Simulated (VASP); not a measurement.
# CoSn2 (I4/mcm) in VASP: single point with PBEsol

Aim: the single point of CoSn2 with PBEsol.

All numbers are computed with VASP 6.6.1; they aren't measurements. Logs are shortened: lines on timing, memory, paths and dates and some standing lists are left out, and cuts for length are marked.

## 1. The cell of the first run

It takes space group I4/mcm (No. 140, tetragonal). Conventional cell: a = 6.407 Å, b = 6.407 Å, c = 5.493 Å, α = 90.00°, β = 90.00°, γ = 90.00°. Sn (site symmetry m2m) has 4 Co at 2.78 Å and 11 Sn at 2.86 to 3.41 Å within 3.7 Å. Co (site symmetry 422) has 2 Co at 2.75 Å and 8 Sn at 2.78 Å within 3.6 Å.

## 2. Single point, PBEsol, collinear spin, ferromagnetic start (18.79 Å³/atom)

Input file INCAR:

```
  PREC = Accurate
  ENCUT = 520
  EDIFF = 1E-6
  ISMEAR = -1
  SIGMA = 0.05
  LREAL = False
  LASPH = True
  NELM = 150
  ALGO = Fast
  ISIF = 2
  LWAVE = False
  LCHARG = False
  ISPIN = 2
  MAGMOM = 0 0 0 0 2 2
  LORBIT = 11
  LMAXMIX = 4
  GGA = PS
  NBANDS = 50
```

Input file KPOINTS:

```
regular mesh
0
Gamma
  7 7 7
```

Input file POSCAR:

```
CoSn2
1.0
   -3.2035767732      3.2035767732      2.7465700630
    3.2035767732     -3.2035767732      2.7465700630
    3.2035767732      3.2035767732     -2.7465700630
Sn Co
4 2
Direct
    0.8420000000      0.6580000000      0.5000000000
    0.3420000000      0.8420000000      0.1840000000
    0.1580000000      0.3420000000      0.5000000000
    0.6580000000      0.1580000000      0.8160000000
    0.7500000000      0.7500000000      0.0000000000
    0.2500000000      0.2500000000      0.0000000000
```

Potentials or basis: VASP PAW PBE potentials, release 64 (Sn_d, Co).

Command:

```bash
cat potpaw_PBE.64/Sn_d/POTCAR potpaw_PBE.64/Co/POTCAR > POTCAR
mpirun -np 1 vasp_std > vasp.out
```

OUTCAR:

```text
PREC = Accurate
   ENCUT = 520
   EDIFF = 1E-6
   ISMEAR = -1
   LREAL = False
   LASPH = True
   NELM = 150
   ISIF = 2
   ISPIN = 2
   LORBIT = 11
   GGA = PS

 ion  position               nearest neighbor table
   1  0.842  0.658  0.500-   6 2.78   5 2.78   5 2.78   6 2.78   3 2.86   3 3.21   3 3.21   4 3.41
                             2 3.41   4 3.41   2 3.41   2 3.41   4 3.41   2 3.41   4 3.41
   2  0.342  0.842  0.184-   6 2.78   5 2.78   5 2.78   6 2.78   4 2.86   4 3.21   4 3.21   3 3.41
                             1 3.41   1 3.41   3 3.41   3 3.41   1 3.41   1 3.41   3 3.41
   3  0.158  0.342  0.500-   5 2.78   6 2.78   6 2.78   5 2.78   1 2.86   1 3.21   1 3.21   4 3.41
                             2 3.41   4 3.41   2 3.41   4 3.41   2 3.41   4 3.41   2 3.41
   4  0.658  0.158  0.816-   6 2.78   5 2.78   5 2.78   6 2.78   2 2.86   2 3.21   2 3.21   3 3.41
                             1 3.41   1 3.41   3 3.41   1 3.41   3 3.41   1 3.41   3 3.41
   5  0.750  0.750  0.000-   6 2.75   6 2.75   4 2.78   2 2.78   4 2.78   3 2.78   1 2.78   1 2.78
                             3 2.78   2 2.78
   6  0.250  0.250  0.000-   5 2.75   5 2.75   4 2.78   2 2.78   4 2.78   1 2.78   3 2.78   1 2.78
                             2 2.78   3 2.78

  LATTYP: Found a body centered tetragonal cell.
 ALAT       =     6.4071535464
 C/A-ratio  =     0.8573448547

  Lattice vectors:

 A1 = (  -3.2035767732,   3.2035767732,   2.7465700630)
 A2 = (   3.2035767732,  -3.2035767732,   2.7465700630)
 A3 = (   3.2035767732,   3.2035767732,  -2.7465700630)

Analysis of symmetry for initial positions (statically):
=====================================================================
 Subroutine PRICEL returns:
 Original cell was already a primitive cell.

 Routine SETGRP: Setting up the symmetry group for a
 body centered tetragonal supercell.

 Subroutine GETGRP returns: Found 16 space group operations
 (whereof  8 operations were pure point group operations)
 out of a pool of 16 trial point group operations.

The static configuration has the point symmetry C_4h.
 The point group associated with its full space group is D_4h.

Analysis of symmetry for dynamics (positions and initial velocities):
=====================================================================
 Subroutine PRICEL returns:
 Original cell was already a primitive cell.

 Routine SETGRP: Setting up the symmetry group for a
 body centered tetragonal supercell.

 Subroutine GETGRP returns: Found 16 space group operations
 (whereof  8 operations were pure point group operations)
 out of a pool of 16 trial point group operations.

The dynamic configuration has the point symmetry C_4h.
 The point group associated with its full space group is D_4h.

Analysis of structural, dynamic, and magnetic symmetry:
=====================================================================
 Subroutine PRICEL returns:
 Original cell was already a primitive cell.

 Routine SETGRP: Setting up the symmetry group for a
 body centered tetragonal supercell.

 Subroutine GETGRP returns: Found 16 space group operations
 (whereof  8 operations were pure point group operations)
 out of a pool of 16 trial point group operations.

The overall configuration has the point symmetry C_4h.
 The point group associated with its full space group is D_4h.

 Subroutine INISYM returns: Found 16 space group operations
 (whereof  8 operations are pure point group operations),
 and found     1 'primitive' translations

----------------------------------------------------------------------------------------

                                     Primitive cell

  volume of cell :     112.7511

  direct lattice vectors                    reciprocal lattice vectors
    -3.203576773  3.203576773  2.746570063     0.000000000  0.156075548  0.182045238
     3.203576773 -3.203576773  2.746570063     0.156075548  0.000000000  0.182045238
     3.203576773  3.203576773 -2.746570063     0.156075548  0.156075548  0.000000000

  length of vectors
     5.298061475  5.298061475  5.298061475     0.239791670  0.239791670  0.220724157

  position of ions in fractional coordinates (direct lattice)
     0.842000000  0.658000000  0.500000000
     0.342000000  0.842000000  0.184000000
     0.158000000  0.342000000  0.500000000
[... 67 lines left out ...]
   number of dos      NEDOS =    301   number of ions     NIONS =      6
   total plane-waves  NPLWV =  64000
   dimension x,y,z NGX =    40 NGY =   40 NGZ =   40
   dimension x,y,z NGXF=    80 NGYF=   80 NGZF=   80
   ions per type =               4   2
   NGX,Y,Z   is equivalent  to a cutoff of  12.55, 12.55, 12.55 a.u.
   NGXF,Y,Z  is equivalent  to a cutoff of  25.10, 25.10, 25.10 a.u.
 SYSTEM =  unknown system
   PREC   = accura    normal or accurate (medium, high low for compatibility)
   ISTART =      0    job   : 0-new  1-cont  2-samecut
   ICHARG =      2    charge: 1-file 2-atom 10-const
   ISPIN  =      2    spin polarized calculation?
   LNONCOLLINEAR =      F non collinear calculations
   LSORBIT =      F    spin-orbit coupling
   LASPH  =      T    aspherical Exc in radial PAW
   ENCUT  =  520.0 eV  38.22 Ry    6.18 a.u.   9.85  9.85  9.85*2*pi/ulx,y,z
   NELM   =    150;   NELMIN=  2; NELMDL= -5     # of ELM steps
   EDIFF  = 0.1E-05   stopping-criterion for ELM
   LREAL  =      F    real-space projection
   EDIFFG = 0.1E-04   stopping-criterion for IOM
   NSW    =      0    number of steps for IOM
   IBRION =     -1    ionic relax: 0-MD 1-quasi-New 2-CG
   NFREE  =      0    steps in history (QN), initial steepest desc. (CG)
   ISIF   =      2    stress and relaxation
   ISYM   =      2    0-nonsym 1-usesym 2-fastsym
   POTIM  = 0.5000    time-step for ionic-motion
   TEBEG  =    0.0;   TEEND  =   0.0 temperature during run
   PSTRESS=    0.0 pullay stress
   NELECT =      74.0000    total number of electrons
   NUPDOWN=      -1.0000    fix difference up-down
   EMIN   =  10.00;   EMAX   =-10.00  energy-range for DOS
   EFERMI =   0.00;   METHOD = LEGACY
   ISMEAR =    -1;   SIGMA  =   0.05  broadening in eV -4-tet -1-fermi 0-gaus
   EFERMI_NEDOS =   21; number of points for ismear=-14 and -15
   IALGO  =     68    algorithm
   IMIX   =      4    mixing-type and parameters
     AMIX     =   0.40;   BMIX     =  1.00
     AMIX_MAG =   1.60;   BMIX_MAG =  1.00
  volume/ion in A,a.u.               =      18.79       126.81
  Fermi-wavevector in a.u.,A,eV,Ry     =   1.422695  2.688503 27.539016  2.024061
  Thomas-Fermi vector in A             =   2.543371
   LORBIT       =     11    0 simple, 1 ext, 2 COOP (PROOUT), +10 PAW based schemes
   GGA     = PS    functional components
   LHFCALC =     F    Hartree Fock is set to
   AEXX    =    0.0000 exact exchange contribution
   IVDW    =     0    specifies the selected vdW correction
   LEPSILON=     F    determine dielectric tensor
   LRPA    =     F    only Hartree local field effects (RPA)
 spin polarized calculation
 RMM-DIIS sequential band-by-band and
  energy-cutoff  :      520.00
  volume of cell :      112.75
 maximum number of plane-waves:      3047
   NGX = 19   NGY = 19   NGZ = 19

 number of electron      74.0000023 magnetization       0.0011934

 number of electron      74.0000023 magnetization      -0.0002329

 Free energy of the ion-electron system (eV)
  ---------------------------------------------------
  ext. energy  EPLUGINS =         0.00000000
  ---------------------------------------------------
  free energy    TOTEN  =       -33.05485647 eV

  energy without entropy =      -33.03047674  energy(sigma->0) =      -33.04266661

 E-fermi :  10.0186     XC(G=0): -11.8069

 val. band max:       10.0177452303   @ k =   0.4286   0.2857   0.1429
 cond. band min:      10.0227842580   @ k =  -0.1429   0.4286   0.1429
 fundamental gap:      0.0050390277
 Fermi energy:        10.0186451667

 spin component 1

 k-point     1 :       0.0000    0.0000    0.0000
  band No.  band energies     occupation
      1     -11.4644      1.00000
      2     -11.4357      1.00000
      3     -11.3997      1.00000
      4     -11.3730      1.00000
      5     -11.3730      1.00000
      6     -11.3713      1.00000
[... 1237 lines left out ...]
     48      16.0829      0.00000
     49      17.5634      0.00000

 [... further k-points ...]

 spin component 2

 k-point     1 :       0.0000    0.0000    0.0000
  band No.  band energies     occupation
      1     -11.4644      1.00000
      2     -11.4357      1.00000
      3     -11.3997      1.00000
      4     -11.3730      1.00000
      5     -11.3730      1.00000
      6     -11.3713      1.00000
[... 1237 lines left out ...]
     48      16.0828      0.00000
     49      17.5633      0.00000

 [... further k-points ...]

 [bands above 49 left out]

------------------------ aborting loop because EDIFF is reached ----------------------------------------

  FORCE on cell =-STRESS in cart. coord.  units (eV):
  Direction    XX          YY          ZZ          XY          YZ          ZX
  --------------------------------------------------------------------------------------
  -------------------------------------------------------------------------------------
  Total       -4.1894800     -4.1894800     -4.2473017      0.0000000      0.0000000      0.0000000
  in kB      -59.5319015    -59.5319015    -60.3535402      0.0000000      0.0000000      0.0000000
  external PRESSURE =     -59.8057811 kB  Pullay stress =       0.0000000 kB

 VOLUME and BASIS-vectors are now :
 -----------------------------------------------------------------------------
  energy-cutoff  :      520.00
  volume of cell :      112.75
      direct lattice vectors                 reciprocal lattice vectors
    -3.203576773  3.203576773  2.746570063     0.000000000  0.156075548  0.182045238
     3.203576773 -3.203576773  2.746570063     0.156075548  0.000000000  0.182045238
     3.203576773  3.203576773 -2.746570063     0.156075548  0.156075548  0.000000000

 POSITION                                       TOTAL-FORCE (eV/Angst)
 -----------------------------------------------------------------------------------
      1.01233      2.19125      2.74657         0.585523     -0.585523      0.000000
      2.19125     -1.01233      2.74657        -0.585523     -0.585523      0.000000
      2.19125      1.01233      0.00000        -0.585523      0.585523      0.000000
      1.01233      4.21591      0.00000         0.585523      0.585523     -0.000000
      0.00000      0.00000      4.11986         0.000000     -0.000000      0.000000
      0.00000      0.00000      1.37329         0.000000      0.000000      0.000000
 -----------------------------------------------------------------------------------
    total drift:                                0.000000      0.000000     -0.000000

  FREE ENERGIE OF THE ION-ELECTRON SYSTEM (eV)
  ---------------------------------------------------
  free  energy   TOTEN  =       -33.0548564727 eV

  energy  without entropy=      -33.0304767429  energy(sigma->0) =      -33.04266661

 total charge

# of ion       s       p       d       tot
------------------------------------------
    1        1.172   1.094  10.028  12.294
    2        1.172   1.094  10.028  12.294
    3        1.172   1.094  10.028  12.294
    4        1.172   1.094  10.028  12.294
    5        0.359   0.362   7.429   8.149
    6        0.359   0.362   7.429   8.149
--------------------------------------------------
tot          5.406   5.100  54.969  65.475

 magnetization (x)

# of ion       s       p       d       tot
------------------------------------------
    1       -0.000   0.000  -0.000  -0.000
    2       -0.000   0.000  -0.000  -0.000
    3       -0.000   0.000  -0.000  -0.000
    4       -0.000   0.000  -0.000  -0.000
    5       -0.000  -0.000  -0.000  -0.000
    6       -0.000  -0.000  -0.000  -0.000
--------------------------------------------------
tot         -0.000   0.000  -0.000  -0.000
```

Wall time 9.2 min (1 thread of Intel Xeon Platinum 8488C (Sapphire Rapids), shared host); peak memory 0.49 GiB.

What came out:

```
Free energy                                           : -33.0549 eV
Pressure                                              : -6.0 GPa
Largest force                                         : 0.828 eV/Å
Band gap on the k mesh                                : zero (filled and empty bands overlap)
Net moment                                            : 0.00 μB per cell
Valence electrons inside the program's atomic spheres : Sn 12.29; Co 8.15
```

Forces in eV/Å, atoms in the order of the input:
```
Sn   0.586 -0.586  0.000
Sn  -0.586 -0.586  0.000
Sn  -0.586  0.586  0.000
Sn   0.586  0.586  0.000
Co   0.000  0.000  0.000
Co   0.000  0.000  0.000
```

Levels at points of the mesh, in eV from the Fermi level:
Spin up:
| k point | band 35 | band 36 | band 37 | band 38 | band 39 | band 40 |
| --- | --- | --- | --- | --- | --- | --- |
| (0.00, 0.00, 0.00) | -1.00 | -0.93 | -0.48 | -0.48 | 0.38 | 0.41 |
Spin down:
```tsv
k point	band 35	band 36	band 37	band 38	band 39	band 40
(0.00, 0.00, 0.00)	-1.00	-0.93	-0.48	-0.48	0.38	0.41
```

Caveat: the cell stands under tension; the moments typed at the start vanished in this run; the PAW data sets were made with another functional, which shifts forces and pressure a little; spin-orbit coupling is left out, which moves the levels of the heavy elements.
